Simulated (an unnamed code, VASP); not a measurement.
**One calculation of ZrB2, two programs**

The input POSCAR:

```
ZrB2
1.0
    3.1700000000      0.0000000000      0.0000000000
   -1.5850000000      2.7453005300      0.0000000000
    0.0000000000      0.0000000000      3.5330000000
Zr B
1 2
Direct
    0.0000000000      0.0000000000      0.0000000000
    0.6666666667      0.3333333333      0.5000000000
    0.3333333333      0.6666666667      0.5000000000
```

Contents of INCAR.step1:

```
SYSTEM = ZrB2
PREC = Accurate
ENCUT = 520
EDIFF = 1E-5
ISMEAR = -1
SIGMA = 0.05
LREAL = .FALSE.
LASPH = .TRUE.
NELM = 120
ALGO = Normal
ISIF = 2
LWAVE = .TRUE.
NBANDS = 16
GGA = PE
GGA_COMPAT = .FALSE.
KPAR = 8
```

Contents of INCAR.step2:

```
SYSTEM = ZrB2
PREC = Accurate
ENCUT = 520
EDIFF = 1E-6
ISMEAR = -1
SIGMA = 0.05
LREAL = .FALSE.
LASPH = .TRUE.
NELM = 120
ALGO = Normal
ISIF = 2
LWAVE = .FALSE.
LCHARG = .TRUE.
GGA = PE
LHFCALC = .TRUE.
HFSCREEN = 0.2079
PRECFOCK = Normal
LVHAR = .TRUE.
NBANDS = 16
ISTART = 1
GGA_COMPAT = .FALSE.
KPAR = 8
```

KPOINTS

```
regular mesh
0
G
  6 6 6
  0 0 0
```

input

```
crystal:
  lattice:
    - [3.17, 0.0, 0.0]
    - [-1.585, 2.74530053, 0.0]
    - [0.0, 0.0, 3.533]
  atoms:
    - { symbol: Zr, position: [0.0, 0.0, 0.0] }
    - { symbol: B, position: [0.6666666667, 0.3333333333, 0.5] }
    - { symbol: B, position: [0.3333333333, 0.6666666667, 0.5] }
hamiltonian:
  xc: hse06
  pseudopotentials: { kind: paw }
kpoints:
  mp_grid: { grid: [6, 6, 6] }
  band_path:
    path:
      - [[0.0, 0.0, 0.0], [0.5, 0.0, 0.0], [0.3333333333, 0.3333333333, 0.0], [0.0, 0.0, 0.0], [0.0, 0.0, 0.5], [0.5, 0.0, 0.5], [0.3333333333, 0.3333333333, 0.5], [0.0, 0.0, 0.5]]
      - [[0.5, 0.0, 0.5], [0.5, 0.0, 0.0]]
      - [[0.3333333333, 0.3333333333, 0.0], [0.3333333333, 0.3333333333, 0.5]]
    npoints: 4
scf:
  occupations: { method: fermi_dirac, width: 0.05 }
  n_extra_bands: 7
output:
  forces: true
  stress: true
  eigenvalues: true
  fatbands: false
```

Alike in both runs: functional HSE06; k mesh 6 × 6 × 6; occupations fermi-dirac, width 0.05 eV; no spin polarisation.

|  | VASP | unnamed code |
| --- | --- | --- |
| version | VASP 6.6.1 | unnamed code |
| potentials or method | VASP PAW PBE potentials, release 64 (Zr_sv, B) | unnamed-code PAW |
| plane-wave cutoff (eV) | 520 | 420 |
| valence electrons in the cell | 18 | 18 |
| task | single point | band structure |

The unnamed code gave:

* gap on the k mesh at the Fermi level (eV): none
* pressure (GPa): -2.1
* traceless stress, the component that is largest in VASP (GPa): -1.07

Q: What did VASP give for the same quantities?

A: gap on the k mesh at the Fermi level (eV): none; pressure (GPa): -2.0; traceless stress, the component that is largest in VASP (GPa): -1.03.

A gap of «none» marks a metal or a gap that the smearing closes. With one functional, cell and mesh, what is left measures potentials, basis and numerics.

The k mesh is coarse, so the values compare programs but aren't converged.

Run times:

- unnamed code: 51 s of wall time on 1 NVIDIA H100 GPU, with 2 threads of an AMD EPYC 7R13 (Zen 3).

Each run was timed once on a shared host, so it is rough. A time includes anything else that the run computed. The unnamed code was a development build. These times show the scale of the cost.
